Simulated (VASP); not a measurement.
# TiAl3 (I4/mmm) in VASP: further runs, part 2 of 2

VASP 6.6.1. Earlier steps stand in the parts before.

### 3 Single point, LDA (15.95 Å³/atom)

The input, INCAR:

```
PREC = Accurate ; ENCUT = 520
EDIFF = 1E-7 ; ISMEAR = 0
SIGMA = 0.15 ; LREAL = F
LASPH = T ; NELM = 80
ALGO = Fast ; ISIF = 2
LWAVE = F ; LCHARG = T
LELF = T ; LVHAR = T
NBANDS = 18
```

The input, KPOINTS:

```
Automatic mesh
0
Gamma
  16 16 16
```

The input, POSCAR:

```
TiAl3
1.0
   -1.9744262474      1.9744262474      4.0912086273
    1.9744262474     -1.9744262474      4.0912086273
    1.9744262474      1.9744262474     -4.0912086273
Ti Al
1 3
Direct
    0.0000000000      0.0000000000      0.0000000000
    0.5000000000      0.5000000000      0.0000000000
    0.7500000000      0.2500000000      0.5000000000
    0.2500000000      0.7500000000      0.5000000000
```

Potentials or basis: VASP PAW LDA potentials, release 64 (Ti_sv, Al).

On the command line:

```sh
> cat potpaw_LDA.64/Ti_sv/POTCAR potpaw_LDA.64/Al/POTCAR > POTCAR
> mpirun -np 1 vasp_std > vasp.out
```

OUTCAR:

```text
PREC = Accurate
   ENCUT = 520
   EDIFF = 1E-7
   ISMEAR = 0
   LREAL = F
   LASPH = T
   NELM = 80
   ISIF = 2

 ion  position               nearest neighbor table
   1  0.000  0.000  0.000-   2 2.79   2 2.79   2 2.79   2 2.79   4 2.84   3 2.84   4 2.84   4 2.84
                             3 2.84   3 2.84   4 2.84   3 2.84
   2  0.500  0.500  0.000-   1 2.79   1 2.79   1 2.79   1 2.79   4 2.84   3 2.84   4 2.84   3 2.84
                             4 2.84   4 2.84   3 2.84   3 2.84
   3  0.750  0.250  0.500-   4 2.79   4 2.79   4 2.79   4 2.79   2 2.84   1 2.84   2 2.84   1 2.84
                             2 2.84   2 2.84   1 2.84   1 2.84
   4  0.250  0.750  0.500-   3 2.79   3 2.79   3 2.79   3 2.79   2 2.84   1 2.84   2 2.84   2 2.84
                             1 2.84   1 2.84   2 2.84   1 2.84

  LATTYP: Found a body centered tetragonal cell.
 ALAT       =     3.9488524948
 C/A-ratio  =     2.0721000000

  Lattice vectors:

 A1 = (  -1.9744262474,   1.9744262474,   4.0912086273)
 A2 = (   1.9744262474,  -1.9744262474,   4.0912086273)
 A3 = (   1.9744262474,   1.9744262474,  -4.0912086273)

Analysis of symmetry for initial positions (statically):
=====================================================================
 Subroutine PRICEL returns:
 Original cell was already a primitive cell.

 Routine SETGRP: Setting up the symmetry group for a
 body centered tetragonal supercell.

 Subroutine GETGRP returns: Found 16 space group operations
 (whereof 16 operations were pure point group operations)
 out of a pool of 16 trial point group operations.

The static configuration has the point symmetry D_4h.

Analysis of symmetry for dynamics (positions and initial velocities):
=====================================================================
 Subroutine PRICEL returns:
 Original cell was already a primitive cell.

 Routine SETGRP: Setting up the symmetry group for a
 body centered tetragonal supercell.

 Subroutine GETGRP returns: Found 16 space group operations
 (whereof 16 operations were pure point group operations)
 out of a pool of 16 trial point group operations.
[... 123 lines left out ...]
   IMIX   =      4    mixing-type and parameters
     AMIX     =   0.40;   BMIX     =  1.00
     AMIX_MAG =   1.60;   BMIX_MAG =  1.00
  volume/ion in A,a.u.               =      15.95       107.63
  Fermi-wavevector in a.u.,A,eV,Ry     =   1.130360  2.136071 17.384351  1.277714
  Thomas-Fermi vector in A             =   2.267056
   LORBIT       =      0    0 simple, 1 ext, 2 COOP (PROOUT), +10 PAW based schemes
   GGA     = CA    functional components
   LHFCALC =     F    Hartree Fock is set to
   AEXX    =    0.0000 exact exchange contribution
   IVDW    =     0    specifies the selected vdW correction
   LEPSILON=     F    determine dielectric tensor
   LRPA    =     F    only Hartree local field effects (RPA)
 non-spin polarized calculation
 RMM-DIIS sequential band-by-band and
 Gauss-broadening in eV      SIGMA  =   0.15
  energy-cutoff  :      520.00
  volume of cell :       63.80
 maximum number of plane-waves:      1751
 NGX is ok and might be reduce to    40

 number of electron      21.0000002 magnetization

 Free energy of the ion-electron system (eV)
  ---------------------------------------------------
  ext. energy  EPLUGINS =         0.00000000
  ---------------------------------------------------
  free energy    TOTEN  =       -22.60826771 eV

  energy without entropy =      -22.58187528  energy(sigma->0) =      -22.59507149

 E-fermi :   7.9779     XC(G=0): -10.9049

 val. band max:        7.9759306031   @ k =  -0.3750  -0.4375   0.3750
 cond. band min:       7.9856029347   @ k =   0.4375   0.1875   0.0000
 fundamental gap:      0.0096723316
 Fermi energy:         7.9779126085

 k-point     1 :       0.0000    0.0000    0.0000
  band No.  band energies     occupation
      1     -47.8636      2.00000
      2     -24.5725      2.00000
      3     -24.5725      2.00000
      4     -24.4695      2.00000
      5      -2.0294      2.00000
      6       5.7001      2.00000
[... 481 lines left out ...]
      5      -1.9530      2.00000
      6       5.7592      2.00000
[... 10 lines left out ...]
     17      12.0967      0.00000
     18      12.2042      0.00000

 [... further k-points ...]
[... 5 lines left out ...]
  --------------------------------------------------------------------------------------
  -------------------------------------------------------------------------------------
  Total       -3.7128861     -3.7128861      1.3220818      0.0000000     -0.0000000      0.0000000
  in kB      -93.2456891    -93.2456891     33.2028565      0.0000000     -0.0000000      0.0000000
  external PRESSURE =     -51.0961739 kB  Pullay stress =       0.0000000 kB

 VOLUME and BASIS-vectors are now :
 -----------------------------------------------------------------------------
  energy-cutoff  :      520.00
  volume of cell :       63.80
      direct lattice vectors                 reciprocal lattice vectors
    -1.974426247  1.974426247  4.091208627     0.000000000  0.253238125  0.122213274
     1.974426247 -1.974426247  4.091208627     0.253238125  0.000000000  0.122213274
     1.974426247  1.974426247 -4.091208627     0.253238125  0.253238125  0.000000000

 POSITION                                       TOTAL-FORCE (eV/Angst)
 -----------------------------------------------------------------------------------
      0.00000      0.00000      0.00000         0.000000     -0.000000      0.000000
      0.00000      0.00000      4.09121         0.000000     -0.000000      0.000000
      0.00000      1.97443      2.04560         0.000000      0.000000      0.000000
      1.97443      0.00000      2.04560        -0.000000     -0.000000     -0.000000
 -----------------------------------------------------------------------------------
    total drift:                               -0.000000     -0.000000      0.000000

  FREE ENERGIE OF THE ION-ELECTRON SYSTEM (eV)
  ---------------------------------------------------
  free  energy   TOTEN  =       -22.6082677058 eV

  energy  without entropy=      -22.5818752778  energy(sigma->0) =      -22.59507149
```

OSZICAR:

```text
N       E                     dE             d eps       ncg     rms          rms(c)
DAV:   1     0.117428187715E+03    0.11743E+03   -0.91408E+03 12564   0.107E+03
DAV:   2    -0.161544663916E+02   -0.13358E+03   -0.13018E+03 12772   0.280E+02
DAV:   3    -0.244350235437E+02   -0.82806E+01   -0.81047E+01 19978   0.643E+01
[... 12 lines left out ...]
RMM:  60    -0.226082675877E+02   -0.24553E-06   -0.38358E-06  7016   0.164E-03    0.324E-05
RMM:  61    -0.226082675808E+02    0.68219E-08   -0.11874E-06  6892   0.162E-03    0.361E-05
RMM:  62    -0.226082677331E+02   -0.15227E-06   -0.28567E-06  6877   0.161E-03    0.594E-05
RMM:  63    -0.226082676984E+02    0.34696E-07   -0.10113E-06  6812   0.157E-03    0.585E-05
RMM:  64    -0.226082677843E+02   -0.85900E-07   -0.21892E-06  6734   0.157E-03    0.636E-05
RMM:  65    -0.226082677058E+02    0.78523E-07   -0.65453E-07  6698   0.155E-03
   1 F= -.22608268E+02 E0= -.22595071E+02  d E =-.263924E-01
```

stdout:

```text
POSCAR found type information on POSCAR TiAl
 POSCAR found :  2 types and       4 ions
 scaLAPACK will be used
 LDA part: xc-table for (Slater(with rela. corr.)+CA(PZ))
[... 69 lines left out ...]
WARNING in EDDRMM: call to ZHEGV failed, returncode =   6  3      5
 num prob  num prob  num prob  num prob  num prob  num prob  num prob  num prob  num prob  num prob  num prob  num prob  num prob  num prob  num prob WARNING in EDDRMM: call to ZHEGV failed, returncode =   8  4      6
WARNING in EDDRMM: call to ZHEGV failed, returncode =   8  4      6
WARNING in EDDRMM: call to ZHEGV failed, returncode =   6  3     11
WARNING in EDDRMM: call to ZHEGV failed, returncode =   6  3     16
 num prob  num prob WARNING in EDDRMM: call to ZHEGV failed, returncode =   6  3      8
 num prob  num prob WARNING in EDDRMM: call to ZHEGV failed, returncode =   8  4     11
 num prob  num prob WARNING in EDDRMM: call to ZHEGV failed, returncode =   6  3     15
```

Run time: 43 min. Hardware: 1 thread of AMD EPYC 7R13 (Zen 3), shared host; peak memory 0.47 GiB.

Results:

* Free energy: -22.6083 eV
* Pressure: -5.1 GPa
* Band gap on the k mesh: zero (an odd number of electrons rules out a gap without spin polarisation)

Stress tensor (GPa, compression positive):
```
-9.32  0.00  0.00
 0.00 -9.32  0.00
 0.00  0.00  3.32
```

Levels at points of the mesh, in eV from the Fermi level:
```csv
k point,band 8,band 9,band 10,band 11,band 12,band 13,band 14,band 15
"(0.00, 0.00, 0.00)",-1.54,-1.48,-1.48,0.67,1.36,1.36,1.85,2.22
"(0.50, 0.00, 0.00)",-2.62,-1.31,-0.11,0.33,1.49,1.68,2.55,2.66
"(0.50, 0.50, 0.00)",-3.64,-2.81,-2.03,-0.80,1.47,1.62,2.81,3.18
"(0.50, 0.50, 0.50)",-1.34,-1.34,-0.26,0.61,0.61,0.85,3.03,4.36
```

Caveat: the stress differs along the axes, from -9 to 3 GPa.

### 4 Single point, LDA (15.95 Å³/atom)

The input, INCAR:

```
SYSTEM = TiAl3
ALGO = Fast ; EDIFF = 1E-6
ENCUT = 520 ; GGA = CA
ISIF = 2 ; ISMEAR = 0
LASPH = .TRUE. ; LCHARG = .FALSE.
LREAL = .FALSE. ; LWAVE = .FALSE.
NBANDS = 18 ; NELM = 80
PREC = Accurate ; SIGMA = 0.15
```

The input, KPOINTS:

```
k-points
0
G
  16 16 16
  0 0 0
```

The input, POSCAR:

```
TiAl3
1.0
   -1.8883948262      1.8883948262      4.4724743063
    1.8883948262     -1.8883948262      4.4724743063
    1.8883948262      1.8883948262     -4.4724743063
Ti Al
1 3
Direct
    0.0000000000      0.0000000000      0.0000000000
    0.5000000000      0.5000000000      0.0000000000
    0.7500000000      0.2500000000      0.5000000000
    0.2500000000      0.7500000000      0.5000000000
```

On the command line:

```sh
> cat potpaw_LDA.64/Ti_sv/POTCAR potpaw_LDA.64/Al/POTCAR > POTCAR
> mpirun -np 1 vasp_std > vasp.out
```

Wall time 20 min (1 thread of AMD EPYC 7R13 (Zen 3), shared host); peak memory 0.46 GiB.

Results (log left out):

```yaml
Free_energy: -22.6865 eV
Pressure: -4.8 GPa
Band_gap_on_the_k_mesh: zero (an odd number of electrons rules out a gap without spin polarisation)
```

Stress tensor (GPa, compression positive):
```
 -1.70   0.00   0.00
  0.00  -1.70   0.00
  0.00   0.00 -11.06
```

Levels at points of the mesh, in eV from the Fermi level:
| k point | band 7 | band 8 | band 9 | band 10 | band 11 | band 12 | band 13 | band 14 | band 15 | band 16 |
| --- | --- | --- | --- | --- | --- | --- | --- | --- | --- | --- |
| (0.00, 0.00, 0.00) | -2.92 | -1.29 | -1.02 | -1.02 | 0.89 | 2.03 | 2.03 | 2.35 | 2.57 | 3.34 |
| (0.50, 0.00, 0.00) | -3.61 | -3.15 | -0.89 | -0.42 | 0.59 | 1.85 | 2.34 | 2.61 | 3.39 | 4.05 |
| (0.50, 0.50, 0.00) | -4.29 | -3.70 | -2.50 | -2.31 | -1.07 | 1.82 | 1.98 | 2.40 | 2.69 | 2.73 |
| (0.50, 0.50, 0.50) | -1.78 | -0.60 | -0.60 | -0.28 | 0.73 | 0.73 | 0.96 | 3.00 | 4.61 | 5.30 |

Caveat: the stress differs along the axes, from -11 to -2 GPa.

### 5 Summary

```tsv
cell	further INCAR settings	gap on the mesh (eV)	pressure (GPa)
a = 5.050 Å, angles 134.8, 134.8, 65.8°, 4 atoms	ALGO = Fast; EDIFF = 1e-06; NBANDS = 18	none	-5.4
a = 4.953 Å, angles 133.0, 133.0, 68.6°, 4 atoms	ALGO = Fast; EDIFF = 1e-07; NBANDS = 18	none	-5.1
a = 5.209 Å, angles 137.5, 137.5, 61.7°, 4 atoms	ALGO = Fast; EDIFF = 1e-06; NBANDS = 18	none	-4.8
```

Alike in all rows: task single point; level LDA; potentials or basis VASP PAW LDA potentials, release 64 (Ti_sv, Al); no spin polarisation; k mesh 16 × 16 × 16; cutoff (eV) 520; smearing gaussian 0.15 eV.

Caveats: the cell stands under tension (at least some runs); the stress differs along the axes, from -9 to 3 GPa (at least some runs); the stress differs along the axes, from -11 to -2 GPa (at least some runs).

Absolute energies hang on the potentials; compare differences alone.
